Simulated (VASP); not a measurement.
Set up this calculation in VASP 6.6.1, as the native input.

```yaml
Task: single point
Functional: PBE
Potentials_or_basis: VASP PAW PBE potentials, release 64 (Al)
Cutoff: 500 eV
k_mesh: 18 × 18 × 18
Occupations: gaussian, width 0.1 eV
Spin: no spin polarisation
Dipole_correction: no
Further_INCAR_settings: ALGO = Normal; EDIFF = 1e-06; NBANDS = 8
```

The structure of Al lies in POSCAR:

```
Al
1.0
    0.0000000000      1.9583224711      1.9583224711
    1.9583224711      0.0000000000      1.9583224711
    1.9583224711      1.9583224711      0.0000000000
Al
1
Direct
    0.0000000000      0.0000000000      0.0000000000
```

The input as run:

INCAR

```
SYSTEM = Al
PREC     = Accurate       ! precision mode
ENCUT    = 500            ! plane-wave cutoff, eV
EDIFF    = 1E-6           ! SCF threshold, eV
ISMEAR   = 0              ! smearing method
SIGMA    = 0.1            ! smearing width, eV
LREAL    = .FALSE.        ! projectors in reciprocal space
LASPH    = .TRUE.         ! aspherical terms in the spheres
NELM     = 120            ! most SCF steps
ALGO     = Normal         ! electronic algorithm
ISIF     = 2              ! what is computed and relaxed
LWAVE    = .FALSE.        ! write WAVECAR
LCHARG   = .FALSE.        ! write CHGCAR
GGA      = PE             ! functional
NBANDS   = 8              ! bands
GGA_COMPAT= .FALSE.
```

KPOINTS

```
regular mesh
0
G
  18 18 18
  0 0 0
```

Potentials or basis: VASP PAW PBE potentials, release 64 (Al).

Run with:

```console
$ cat potpaw_PBE.64/Al/POTCAR > POTCAR
$ mpirun -np 1 vasp_std > vasp.out
```

It gave:

```
Pressure               : 8.9 GPa
Band gap on the k mesh : zero (an odd number of electrons rules out a gap without spin polarisation)
```

Caveat: the cell stands under pressure.

Wall time 11 s on 1 thread of Intel Xeon 8481C (shared host), peak memory 0.13 GiB.
